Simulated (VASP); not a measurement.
# Nb2Te6Mo (P-31m) in VASP: a series of runs

Nb2Te6Mo is run at these levels: PBE; tasks: single point.

Program: VASP 6.6.1. These are calculated values, not measurements. Logs are shortened: lines on timing, memory, paths and dates and some standing lists are left out, and cuts for length are marked.

### 1 The cell of the first run

It takes space group P-31m (No. 162, trigonal). The conventional cell has a = 6.268 Å, b = 6.268 Å, c = 7.839 Å, α = 90.00°, β = 90.00°, γ = 120.00°. Within 3.7 Å of Nb (site symmetry 32) lie 6 Te at 2.80 Å and 3 Nb at 3.62 Å and 3 Mo at 3.62 Å. Within 3.7 Å of Te (site symmetry m) lie 1 Mo at 2.77 Å and 2 Nb at 2.80 Å and 6 Te at 3.57 to 3.64 Å. Within 3.7 Å of Mo (site symmetry -3m) lie 6 Te at 2.77 Å and 6 Nb at 3.62 Å.

### 2 Single point, PBE

INCAR

```
SYSTEM = Nb2Te6Mo
ALGO     = Normal         ! electronic algorithm
EDIFF    = 1E-6           ! SCF threshold, eV
ENCUT    = 500            ! plane-wave cutoff, eV
GGA      = PE             ! functional
GGA_COMPAT= .FALSE.      
ISIF     = 2              ! what is computed and relaxed
ISMEAR   = 0              ! smearing method
LASPH    = .TRUE.         ! aspherical terms in the spheres
LCHARG   = .FALSE.        ! write CHGCAR
LREAL    = .FALSE.        ! projectors in reciprocal space
LWAVE    = .FALSE.        ! write WAVECAR
NBANDS   = 48             ! bands
NELM     = 120            ! most SCF steps
PREC     = Accurate       ! precision mode
SIGMA    = 0.2            ! smearing width, eV
```

KPOINTS

```
k-points
0
G
  6 6 4
  0 0 0
```

POSCAR

```
Nb2Te6Mo
1.0
    6.2677080782      0.0000000000      0.0000000000
   -3.1338540391      5.4279944192      0.0000000000
    0.0000000000      0.0000000000      7.8393756782
Nb Te Mo
2 6 1
Direct
    0.3333333333      0.6666666667      1.0000000000
    0.6666666667      0.3333333333      1.0000000000
    0.6709381745      0.0000000000      0.7639829276
    0.3290618255      0.3290618255      0.7639829276
    1.0000000000      0.6709381745      0.7639829276
    0.3290618255      0.0000000000      0.2360170724
    1.0000000000      0.3290618255      0.2360170724
    0.6709381745      0.6709381745      0.2360170724
    0.0000000000      0.0000000000      0.0000000000
```

Potentials or basis: VASP PAW PBE potentials, release 64 (Nb_sv, Te, Mo_sv).

Launch:

```
> cat potpaw_PBE.64/Nb_sv/POTCAR potpaw_PBE.64/Te/POTCAR potpaw_PBE.64/Mo_sv/POTCAR > POTCAR
> mpirun -np 1 vasp_std > vasp.out
```

OUTCAR:

```text
SYSTEM = Nb2Te6Mo
   EDIFF = 1E-6
   ENCUT = 500
   GGA = PE
   ISIF = 2
   ISMEAR = 0
   LASPH = .TRUE.
   LREAL = .FALSE.
   NELM = 120
   PREC = Accurate

 ion  position               nearest neighbor table
   1  0.333  0.667  0.000-   6 2.80   5 2.80   7 2.80   3 2.80   4 2.80   8 2.80
   2  0.667  0.333  0.000-   3 2.80   7 2.80   5 2.80   6 2.80   8 2.80   4 2.80
   3  0.671  0.000  0.764-   9 2.77   2 2.80   1 2.80   5 3.57   4 3.57   5 3.64   4 3.64   4 3.64
                             5 3.64
   4  0.329  0.329  0.764-   9 2.77   1 2.80   2 2.80   5 3.57   3 3.57   3 3.64   5 3.64   5 3.64
                             3 3.64
   5  0.000  0.671  0.764-   9 2.77   1 2.80   2 2.80   4 3.57   3 3.57   3 3.64   4 3.64   4 3.64
                             3 3.64
   6  0.329  0.000  0.236-   9 2.77   1 2.80   2 2.80   7 3.57   8 3.57   7 3.64   8 3.64   8 3.64
                             7 3.64
   7  0.000  0.329  0.236-   9 2.77   2 2.80   1 2.80   8 3.57   6 3.57   6 3.64   8 3.64   8 3.64
                             6 3.64
   8  0.671  0.671  0.236-   9 2.77   2 2.80   1 2.80   7 3.57   6 3.57   6 3.64   7 3.64   7 3.64
                             6 3.64
   9  0.000  0.000  0.000-   4 2.77   5 2.77   7 2.77   8 2.77   3 2.77   6 2.77

  LATTYP: Found a hexagonal cell.
 ALAT       =     6.2677080782
 C/A-ratio  =     1.2507563499

  Lattice vectors:

 A1 = (   6.2677080782,   0.0000000000,   0.0000000000)
 A2 = (  -3.1338540391,   5.4279944192,   0.0000000000)
 A3 = (   0.0000000000,   0.0000000000,   7.8393756782)

Analysis of symmetry for initial positions (statically):
=====================================================================
 Subroutine PRICEL returns:
 Original cell was already a primitive cell.

 Routine SETGRP: Setting up the symmetry group for a
 hexagonal supercell.

 Subroutine GETGRP returns: Found 12 space group operations
 (whereof 12 operations were pure point group operations)
 out of a pool of 24 trial point group operations.

The static configuration has the point symmetry D_3d.

Analysis of symmetry for dynamics (positions and initial velocities):
=====================================================================
 Subroutine PRICEL returns:
 Original cell was already a primitive cell.

 Routine SETGRP: Setting up the symmetry group for a
 hexagonal supercell.

 Subroutine GETGRP returns: Found 12 space group operations
 (whereof 12 operations were pure point group operations)
 out of a pool of 24 trial point group operations.

The dynamic configuration has the point symmetry D_3d.

 Subroutine INISYM returns: Found 12 space group operations
 (whereof 12 operations are pure point group operations),
 and found     1 'primitive' translations

----------------------------------------------------------------------------------------

                                     Primitive cell

  volume of cell :     266.7041

  direct lattice vectors                    reciprocal lattice vectors
     6.267708078  0.000000000  0.000000000     0.159547954  0.092115054  0.000000000
    -3.133854039  5.427994419  0.000000000     0.000000000  0.184230108  0.000000000
     0.000000000  0.000000000  7.839375678     0.000000000  0.000000000  0.127561178

  length of vectors
     6.267708078  6.267708078  7.839375678     0.184230108  0.184230108  0.127561178

  position of ions in fractional coordinates (direct lattice)
     0.333333333  0.666666667  0.000000000
     0.666666667  0.333333333  0.000000000
     0.670938175  0.000000000  0.763982928
     0.329061825  0.329061825  0.763982928
     0.000000000  0.670938175  0.763982928
     0.329061825  0.000000000  0.236017072
     0.000000000  0.329061825  0.236017072
     0.670938175  0.670938175  0.236017072
     0.000000000  0.000000000  0.000000000

  ion indices of the primitive-cell ions
   primitive index   ion index
                 1           1
                 2           2
                 3           3
                 4           4
                 5           5
                 6           6
                 7           7
                 8           8
                 9           9

----------------------------------------------------------------------------------------

 KPOINTS: k-points

Automatic generation of k-mesh.
 Grid dimensions read from file:
 generate k-points for:    6    6    4

 Generating k-lattice:

  Cartesian coordinates                     Fractional coordinates (reciprocal lattice)
     0.026591326  0.015352509  0.000000000     0.166666667  0.000000000  0.000000000
     0.000000000  0.030705018  0.000000000     0.000000000  0.166666667  0.000000000
     0.000000000  0.000000000  0.031890295     0.000000000  0.000000000  0.250000000

  Length of vectors
     0.030705018  0.030705018  0.031890295

  Shift w.r.t. Gamma in fractional coordinates (k-lattice)
     0.000000000  0.000000000  0.000000000

 Subroutine IBZKPT returns following result:
[... 59 lines left out ...]
   LHFCALC =     F    Hartree Fock is set to
   AEXX    =    0.0000 exact exchange contribution
   IVDW    =     0    specifies the selected vdW correction
   LEPSILON=     F    determine dielectric tensor
   LRPA    =     F    only Hartree local field effects (RPA)
 non-spin polarized calculation
 Gauss-broadening in eV      SIGMA  =   0.20
  energy-cutoff  :      500.00
  volume of cell :      266.70
 maximum number of plane-waves:      6821
 NGX is ok and might be reduce to    48

 number of electron      76.0000004 magnetization

 Free energy of the ion-electron system (eV)
  ---------------------------------------------------
  ext. energy  EPLUGINS =         0.00000000
  ---------------------------------------------------
  free energy    TOTEN  =       -53.20715487 eV

  energy without entropy =      -53.11473956  energy(sigma->0) =      -53.16094722

 E-fermi :   6.5352     XC(G=0):  -9.4606

 val. band max:        6.5249954392   @ k =   0.1667   0.1667   0.5000
 cond. band min:       6.5450895437   @ k =  -0.1667   0.3333   0.2500
 fundamental gap:      0.0200941045
 Fermi energy:         6.5351856686

 k-point     1 :       0.0000    0.0000    0.0000
  band No.  band energies     occupation
      1     -54.4837      2.00000
      2     -48.8161      2.00000
      3     -48.8073      2.00000
      4     -28.6272      2.00000
      5     -28.6272      2.00000
      6     -28.5067      2.00000
[... 40 lines left out ...]
     47       9.0118      0.00000
     48       9.3714      0.00000

 k-point     2 :       0.1667    0.0000    0.0000
  band No.  band energies     occupation
      1     -54.4837      2.00000
      2     -48.8155      2.00000
      3     -48.8078      2.00000
      4     -28.6272      2.00000
      5     -28.6271      2.00000
      6     -28.5067      2.00000
[... 40 lines left out ...]
     47       8.7366      0.00000
     48       9.5987      0.00000

 k-point     3 :       0.3333    0.0000    0.0000
  band No.  band energies     occupation
      1     -54.4837      2.00000
      2     -48.8142      2.00000
      3     -48.8091      2.00000
      4     -28.6273      2.00000
      5     -28.6270      2.00000
      6     -28.5067      2.00000
[... 40 lines left out ...]
     47       9.2149      0.00000
     48       9.4162      0.00000

 k-point     4 :       0.5000    0.0000    0.0000
  band No.  band energies     occupation
      1     -54.4837      2.00000
      2     -48.8131      2.00000
      3     -48.8102      2.00000
      4     -28.6273      2.00000
      5     -28.6270      2.00000
      6     -28.5066      2.00000
[... 958 lines left out ...]
     47       8.8160      0.00000
     48       8.9937      0.00000

 k-point    23 :       0.3333    0.1667    0.5000
  band No.  band energies     occupation
      1     -54.4837      2.00000
      2     -48.8131      2.00000
      3     -48.8102      2.00000
      4     -28.6272      2.00000
      5     -28.6270      2.00000
      6     -28.5066      2.00000
[... 40 lines left out ...]
     47       8.9105      0.00000
     48       9.4087      0.00000

 k-point    24 :       0.3333    0.3333    0.5000
  band No.  band energies     occupation
      1     -54.4837      2.00000
      2     -48.8117      2.00000
      3     -48.8117      2.00000
      4     -28.6271      2.00000
      5     -28.6271      2.00000
      6     -28.5066      2.00000
[... 40 lines left out ...]
     47       9.1246      0.00000
     48       9.3235      0.00000

------------------------ aborting loop because EDIFF is reached ----------------------------------------

  FORCE on cell =-STRESS in cart. coord.  units (eV):
  Direction    XX          YY          ZZ          XY          YZ          ZX
  --------------------------------------------------------------------------------------
  -------------------------------------------------------------------------------------
  Total       -0.1175103     -0.1175103      0.0968257      0.0000000      0.0000000      0.0000000
  in kB       -0.7059222     -0.7059222      0.5816634      0.0000000      0.0000000      0.0000000
  external PRESSURE =      -0.2767270 kB  Pullay stress =       0.0000000 kB

 VOLUME and BASIS-vectors are now :
 -----------------------------------------------------------------------------
  energy-cutoff  :      500.00
  volume of cell :      266.70
      direct lattice vectors                 reciprocal lattice vectors
     6.267708078  0.000000000  0.000000000     0.159547954  0.092115054  0.000000000
    -3.133854039  5.427994419  0.000000000     0.000000000  0.184230108  0.000000000
     0.000000000  0.000000000  7.839375678     0.000000000  0.000000000  0.127561178

 POSITION                                       TOTAL-FORCE (eV/Angst)
 -----------------------------------------------------------------------------------
     -0.00000      3.61866      0.00000        -0.000000     -0.000000     -0.000000
      3.13385      1.80933      0.00000        -0.000000     -0.000000     -0.000000
      4.20524      0.00000      5.98915        -0.007703     -0.000000     -0.011261
      1.03123      1.78615      5.98915         0.003851      0.006671     -0.011261
     -2.10262      3.64185      5.98915         0.003851     -0.006671     -0.011261
      2.06246      0.00000      1.85023         0.007703     -0.000000      0.011261
     -1.03123      1.78615      1.85023        -0.003851      0.006671      0.011261
      2.10262      3.64185      1.85023        -0.003851     -0.006671      0.011261
      0.00000      0.00000      0.00000        -0.000000     -0.000000     -0.000000
 -----------------------------------------------------------------------------------
    total drift:                               -0.000000      0.000000      0.000000

  FREE ENERGIE OF THE ION-ELECTRON SYSTEM (eV)
  ---------------------------------------------------
  free  energy   TOTEN  =       -53.2071548741 eV

  energy  without entropy=      -53.1147395611  energy(sigma->0) =      -53.16094722
```

It took 8.8 min on 1 thread of Oxide Virtual Turin-like, shared host; peak memory 0.5 GiB.

Results:

```
Free energy            : -53.2072 eV
Pressure               : 0.0 GPa
Largest force          : 0.014 eV/Å
Band gap on the k mesh : zero (bands 38 and 39 overlap by 1.49 eV)
```

Forces in eV/Å, atoms in the order of the input:
```
Nb   0.000  0.000  0.000
Nb   0.000  0.000  0.000
Te  -0.008  0.000 -0.011
Te   0.004  0.007 -0.011
Te   0.004 -0.007 -0.011
Te   0.008  0.000  0.011
Te  -0.004  0.007  0.011
Te  -0.004 -0.007  0.011
Mo   0.000  0.000  0.000
```

Caveat: spin-orbit coupling is left out, which moves the levels of the heavy elements; this functional lacks dispersion, which binds layers or chains, so the pressure and a relaxed spacing across them are unreliable.

### 3 Single point, PBE

This run uses another cell than the first one, of 29.36 Å³/atom.

INCAR

```
PREC = Accurate
ENCUT = 500
EDIFF = 1E-6
ISMEAR = -1
SIGMA = 0.15
LREAL = F
LASPH = T
NELM = 120
ALGO = Normal
ISIF = 2
LWAVE = F
LCHARG = F
GGA = PE
NBANDS = 48
GGA_COMPAT = F
```

KPOINTS

```
regular mesh
0
Gamma
  6 6 6
```

POSCAR

```
Nb2Te6Mo
1.0
    6.2630232754      0.0000000000      0.0000000000
   -3.1315116377      5.4239372610      0.0000000000
    0.0000000000      0.0000000000      7.7773036027
Nb Te Mo
2 6 1
Direct
    0.3333333333      0.6666666667      0.0000000000
    0.6666666667      0.3333333333      0.0000000000
    0.6708220976      0.0000000000      0.7614223126
    0.3291779024      0.3291779024      0.7614223126
    0.0000000000      0.6708220976      0.7614223126
    0.3291779024      0.0000000000      0.2385776874
    0.0000000000      0.3291779024      0.2385776874
    0.6708220976      0.6708220976      0.2385776874
    0.0000000000      0.0000000000      0.0000000000
```

Potentials or basis: VASP PAW PBE potentials, release 64 (Nb_sv, Te, Mo_sv).

Launch:

```
> cat potpaw_PBE.64/Nb_sv/POTCAR potpaw_PBE.64/Te/POTCAR potpaw_PBE.64/Mo_sv/POTCAR > POTCAR
> mpirun -np 1 vasp_std > vasp.out
```

Run time: 16 min. Hardware: 1 thread of Oxide Virtual Turin-like, shared host; peak memory 0.57 GiB.

The run converged. Its results:

- Free energy: -53.3383 eV
- Pressure: -0.1 GPa
- Largest force: 0.006 eV/Å
- Band gap on the k mesh: zero (bands 38 and 39 overlap by 1.48 eV)

Forces on the atoms (eV/Å):
```
Nb   0.000  0.000  0.000
Nb   0.000  0.000  0.000
Te  -0.006  0.000  0.002
Te   0.003  0.005  0.002
Te   0.003 -0.005  0.002
Te   0.006  0.000 -0.002
Te  -0.003  0.005 -0.002
Te  -0.003 -0.005 -0.002
Mo   0.000  0.000  0.000
```

Levels at points of the mesh, in eV from the Fermi level:
| k point | band 36 | band 37 | band 38 | band 39 | band 40 | band 41 |
| --- | --- | --- | --- | --- | --- | --- |
| (0.00, 0.00, 0.00) | -0.17 | -0.17 | 0.83 | 0.83 | 0.92 | 1.17 |
| (0.50, 0.00, 0.00) | -1.11 | -0.60 | -0.43 | -0.06 | 0.66 | 0.95 |
| (0.00, 0.00, 0.50) | -0.19 | -0.18 | 0.56 | 0.56 | 0.86 | 0.86 |
| (0.50, 0.00, 0.50) | -1.32 | -0.51 | -0.16 | 0.23 | 0.41 | 0.70 |

Caveat: spin-orbit coupling is left out, which moves the levels of the heavy elements; this functional lacks dispersion, which binds layers or chains, so the pressure and a relaxed spacing across them are unreliable.

### 4 Single point, PBE

INCAR

```
PREC     = Accurate       # precision mode
ENCUT    = 500            # plane-wave cutoff, eV
EDIFF    = 1E-6           # SCF threshold, eV
ISMEAR   = 0              # smearing method
SIGMA    = 0.1            # smearing width, eV
LREAL    = F              # projectors in reciprocal space
LASPH    = T              # aspherical terms in the spheres
NELM     = 120            # most SCF steps
ALGO     = Normal         # electronic algorithm
ISIF     = 2              # what is computed and relaxed
LWAVE    = F              # write WAVECAR
LCHARG   = T              # write CHGCAR
GGA      = PE             # functional
LELF     = T              # ELF
LVHAR    = T            
NBANDS   = 48             # bands
GGA_COMPAT= F
```

KPOINTS is that of step 3.

POSCAR

```
Nb2Te6Mo
1.0
    6.2677080782      0.0000000000      0.0000000000
   -3.1338540391      5.4279944192      0.0000000000
    0.0000000000      0.0000000000      7.8393756782
Nb Te Mo
2 6 1
Direct
    0.3333333333      0.6666666667      0.0000000000
    0.6666666667      0.3333333333      0.0000000000
    0.6709381745      0.0000000000      0.7639829276
    0.3290618255      0.3290618255      0.7639829276
    0.0000000000      0.6709381745      0.7639829276
    0.3290618255      0.0000000000      0.2360170724
    0.0000000000      0.3290618255      0.2360170724
    0.6709381745      0.6709381745      0.2360170724
    0.0000000000      0.0000000000      0.0000000000
```

Launch:

```
> cat potpaw_PBE.64/Nb_sv/POTCAR potpaw_PBE.64/Te/POTCAR potpaw_PBE.64/Mo_sv/POTCAR > POTCAR
> mpirun -np 1 vasp_std > vasp.out
```

Run time: 17 min. Hardware: 1 thread of Oxide Virtual Turin-like, shared host; peak memory 0.58 GiB.

The run converged. Its results:

| Item | Value |
| --- | --- |
| Free energy | -53.1727 eV |
| Pressure | 0.0 GPa |
| Largest force | 0.005 eV/Å |
| Band gap on the k mesh | zero (bands 38 and 39 overlap by 1.49 eV) |

Forces in eV/Å, atoms in the order of the input:
```
Nb   0.000  0.000  0.000
Nb   0.000  0.000  0.000
Te  -0.005  0.000  0.000
Te   0.003  0.005  0.000
Te   0.003 -0.005  0.000
Te   0.005  0.000  0.000
Te  -0.003  0.005  0.000
Te  -0.003 -0.005  0.000
Mo   0.000  0.000  0.000
```

Stress tensor (GPa, compression positive):
```
-0.08  0.00  0.00
 0.00 -0.08  0.00
 0.00  0.00  0.01
```

Levels at points of the mesh, in eV from the Fermi level:
```
           k point  band 34  band 35  band 36  band 37  band 38  band 39  band 40  band 41  band 42  band 43
(0.00, 0.00, 0.00)    -1.48    -0.71    -0.12    -0.12     0.87     0.87     0.97     1.21     1.21     1.31
(0.50, 0.00, 0.00)    -1.14    -1.13    -1.06    -0.56    -0.36    -0.01     0.70     0.99     1.12     1.45
(0.00, 0.00, 0.50)    -2.02    -0.14    -0.14    -0.13     0.63     0.63     0.93     0.93     1.01     1.26
(0.50, 0.00, 0.50)    -1.38    -1.36    -1.26    -0.47    -0.11     0.27     0.47     0.75     1.41     1.43
```

Caveat: spin-orbit coupling is left out, which moves the levels of the heavy elements; this functional lacks dispersion, which binds layers or chains, so the pressure and a relaxed spacing across them are unreliable.

### 5 Overview

| cell | k mesh | smearing | gap on the mesh (eV) | pressure (GPa) | largest force (eV/Å) |
| --- | --- | --- | --- | --- | --- |
| a = 6.268, b = 6.268, c = 7.839 Å, angles 90.0, 90.0, 120.0°, 9 atoms, atomic positions A | 6 × 6 × 4 | gaussian 0.2 eV | none | 0.0 | 0.01 |
| a = 6.263, b = 6.263, c = 7.777 Å, angles 90.0, 90.0, 120.0°, 9 atoms, atomic positions B | 6 × 6 × 6 | fermi-dirac 0.15 eV | none | -0.1 | 0.01 |
| a = 6.268, b = 6.268, c = 7.839 Å, angles 90.0, 90.0, 120.0°, 9 atoms, atomic positions A | 6 × 6 × 6 | gaussian 0.1 eV | none | 0.0 | 0.01 |

Alike in all rows: task single point; level PBE; potentials or basis VASP PAW PBE potentials, release 64 (Nb_sv, Te, Mo_sv); no spin polarisation; cutoff (eV) 500.

Caveats: spin-orbit coupling is left out, which moves the levels of the heavy elements; this functional lacks dispersion, which binds layers or chains, so the pressure and a relaxed spacing across them are unreliable.

Total energies depend on the potentials used, so only differences within one code and one set of settings carry meaning.

The gap in the log of VASP goes by the Fermi energy; the results here count the filled bands.